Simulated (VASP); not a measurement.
Here is a VASP 6.6.1 calculation.

The input INCAR:

```
SYSTEM = Ni
  ALGO = Normal
  EDIFF = 1E-6
  ENCUT = 520
  GGA = CA
  ISIF = 2
  ISMEAR = -1
  LASPH = .True.
  LCHARG = .True.
  LELF = .True.
  LREAL = .False.
  LVHAR = .True.
  LWAVE = .False.
  NBANDS = 11
  NELM = 100
  PREC = Accurate
  SIGMA = 0.1
```

File KPOINTS:

```
k-points
0
Gamma
  16 16 16
  0 0 0
```

Contents of POSCAR:

```
Ni
1.0
    0.0000000000      1.5936775541      1.5936775541
    1.5936775541      0.0000000000      1.5936775541
    1.5936775541      1.5936775541      0.0000000000
Ni
1
Direct
    0.0000000000      0.0000000000      0.0000000000
```

Potentials or basis: VASP PAW LDA potentials, release 64 (Ni).

Command:

```console
$ cat potpaw_LDA.64/Ni/POTCAR > POTCAR
$ mpirun -np 1 vasp_std > vasp.out
```

Task: Predict the band gap on the k mesh.

Result: Zero (band 5 reaches 14.18 eV, above the bottom of band 6 at 12.67 eV).

Task: What does it give for the pressure?

Result: 90.1 GPa.

Caveat: the run has no spin polarisation. Spin polarisation is off, so any magnetic state and its effect on volume and gap are missing.

Time and hardware: the LDA single point behind this took 12 s of wall time on one MPI rank of Intel Xeon Platinum 8259CL (Skylake/Cascade Lake). The host was shared, so the time is rough.
